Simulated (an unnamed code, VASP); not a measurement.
## Two plane-wave programs on CaF2

The input POSCAR:

```
CaF2
1.0
    0.0000000000      2.7195929726      2.7195929726
    2.7195929726      0.0000000000      2.7195929726
    2.7195929726      2.7195929726      0.0000000000
Ca F
1 2
Direct
    0.0000000000      0.0000000000      0.0000000000
    0.2500000000      0.2500000000      0.2500000000
    0.7500000000      0.7500000000      0.7500000000
```

Contents of INCAR.step1:

```
PREC = Accurate
ENCUT = 660
ISMEAR = 0
SIGMA = 0.01
LREAL = False
LASPH = True
NELM = 120
NBANDS = 19
GGA = PE
ALGO = Normal
EDIFF = 1E-5
LWAVE = True
LCHARG = False
GGA_COMPAT = False
```

The input INCAR.step2:

```
PREC = Accurate
ENCUT = 660
EDIFF = 1E-6
ISMEAR = 0
SIGMA = 0.01
LREAL = False
LASPH = True
NELM = 120
ALGO = Normal
ISIF = 2
LWAVE = False
LCHARG = False
METAGGA = R2SCAN
LMIXTAU = True
NBANDS = 19
ISTART = 1
GGA_COMPAT = False
```

Contents of KPOINTS:

```
Automatic mesh
0
Gamma
  8 8 8
```

Input for the unnamed code:

```yaml
crystal:
  lattice:
    - [0.0, 2.7195929726, 2.7195929726]
    - [2.7195929726, 0.0, 2.7195929726]
    - [2.7195929726, 2.7195929726, 0.0]
  atoms:
    - { symbol: Ca, position: [0.0, 0.0, 0.0] }
    - { symbol: F, position: [0.25, 0.25, 0.25] }
    - { symbol: F, position: [0.75, 0.75, 0.75] }
kpoints:
  mp_grid: { grid: [8, 8, 8] }
  band_path:
    path:
      - [0.0, 0.0, 0.0]
      - [0.5, 0.0, 0.5]
      - [0.625, 0.25, 0.625]
      - [0.375, 0.375, 0.75]
      - [0.5, 0.5, 0.5]
      - [0.5, 0.25, 0.75]
      - [0.0, 0.5, 0.5]
    npoints: 1
hamiltonian:
  xc: r2scan
scf:
  occupations: { method: fixed }
  n_extra_bands: 4
output:
  forces: true
  stress: true
  eigenvalues: true
```

Alike in both runs: task single point; functional r2SCAN; k mesh 8 × 8 × 8; no spin polarisation.

|  | VASP | unnamed code |
| --- | --- | --- |
| version | VASP 6.6.1 | unnamed code |
| potentials or method | VASP PAW PBE potentials, release 64 (Ca_sv, F) | plane waves, PAW |
| plane-wave cutoff (eV) | 660 | 500 |
| occupations | gaussian, width 0.01 eV | fixed |
| valence electrons in the cell | 24 | 24 |

VASP gave:

* gap on the k mesh at the Fermi level (eV): 8.03
* pressure (GPa): 0.4

Task: What did the unnamed code give for the same quantities?

Result: gap on the k mesh at the Fermi level (eV): 8.03; pressure (GPa): 0.0.

VASP's potentials were made for PBE, not for r2SCAN.

Run times:

|  | unnamed code | VASP |
| --- | --- | --- |
| wall time | 3 s | not given |
| run on | 2 threads | 1 core |
| processor | Intel Xeon Platinum 8259CL (Skylake/Cascade Lake) | Intel Xeon 8259CL |
| launch command | `dft run input.yaml --threads 2 --pin off --max-ram 3686MiB --backend cpu --events-out ev --progress --plain --runs-dir out` | `mpirun -np 1 vasp_std > vasp.out` |

Each time is that of a single run on a shared host, so it is rough. A time includes anything else that the run computed. The unnamed code was a development build.
